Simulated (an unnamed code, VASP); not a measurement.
Given: the input of a run of VASP 6.6.1 on PtS2.

File INCAR:

```
  ALGO = Normal
  EDIFF = 1E-7
  ENCUT = 520
  GGA = PS
  ISIF = 2
  ISMEAR = -1
  LASPH = T
  LCHARG = F
  LREAL = F
  LWAVE = F
  NBANDS = 18
  NELM = 100
  PREC = Accurate
  SIGMA = 0.03
```

Contents of KPOINTS:

```
k-points
0
Gamma
  5 5 3
```

POSCAR

```
PtS2
1.0
    3.5432000000      0.0000000000      0.0000000000
   -1.7716000000      3.0685012107      0.0000000000
    0.0000000000      0.0000000000      5.0388000000
Pt S
1 2
Direct
    0.0000000000      0.0000000000      0.0000000000
    0.6666666667      0.3333333333      0.7730000000
    0.3333333333      0.6666666667      0.2270000000
```

Potentials or basis: VASP PAW PBE potentials, release 64 (Pt, S).

Command:

```console
$ cat potpaw_PBE.64/Pt/POTCAR potpaw_PBE.64/S/POTCAR > POTCAR
$ mpirun -np 1 vasp_std > vasp.out
```

Translate it to the unnamed code. Potentials there: all-electron LAPW, scalar-relativistic.

As run (the cutoff follows the program's own potentials):

Contents of input.yaml:

```yaml
crystal:
  lattice:
    - [3.5432, 0.0, 0.0]
    - [-1.7716, 3.0685012107, 0.0]
    - [0.0, 0.0, 5.0388]
  atoms:
    - { symbol: Pt, position: [0.0, 0.0, 0.0] }
    - { symbol: S, position: [0.6666666667, 0.3333333333, 0.773] }
    - { symbol: S, position: [0.3333333333, 0.6666666667, 0.227] }
kpoints:
  mp_grid: { grid: [5, 5, 3] }
scf:
  occupations: { method: fermi_dirac, width: 0.03 }
hamiltonian:
  xc: pbesol
  pseudopotentials: { kind: all_electron, lapw: { basis_error: 0.002 } }
output:
  forces: true
  stress: true
  eigenvalues: true
```

Potentials or basis: all-electron LAPW, scalar-relativistic.

The run is started by

```bash
$ dft run input.yaml --threads 2 --pin off --max-ram 8192MiB --backend cpu --events-out ev --progress --plain --runs-dir out
```

Both were run:

|  | VASP | unnamed code | unnamed code less VASP |
| --- | --- | --- | --- |
| gap on the k mesh at the Fermi level (eV) | 1.27 | 1.27 | 0.000 |
| least direct gap on the mesh (eV) | 1.38 | 1.38 | -0.001 |
| pressure (GPa) | 6.1 | 6.4 | +0.32 |
| traceless stress, the component that is largest in VASP (GPa) | -0.71 | -0.85 | -0.144 |
| rms of the force components (eV/Å) | 0.450 | 0.460 | +0.0099 |

VASP's potentials were made for PBE, not for PBEsol. Atom by atom the forces differ by 0.010 eV/Å (rms over components). The unnamed code ran all-electron here, and VASP with PAW potentials.

Spin-orbit coupling is off throughout.

How long it took:

- unnamed code: 2.4 s of wall time on 2 threads of an Intel Xeon 6975P-C (Granite Rapids), started by `dft run input.yaml --threads 2 --pin off --max-ram 8192MiB --backend cpu --events-out ev --progress --plain --runs-dir out`.

Each time is that of a single run on a host shared with other jobs, which can slow it. A run may also have computed things that aren't shown. The unnamed code was a development build.
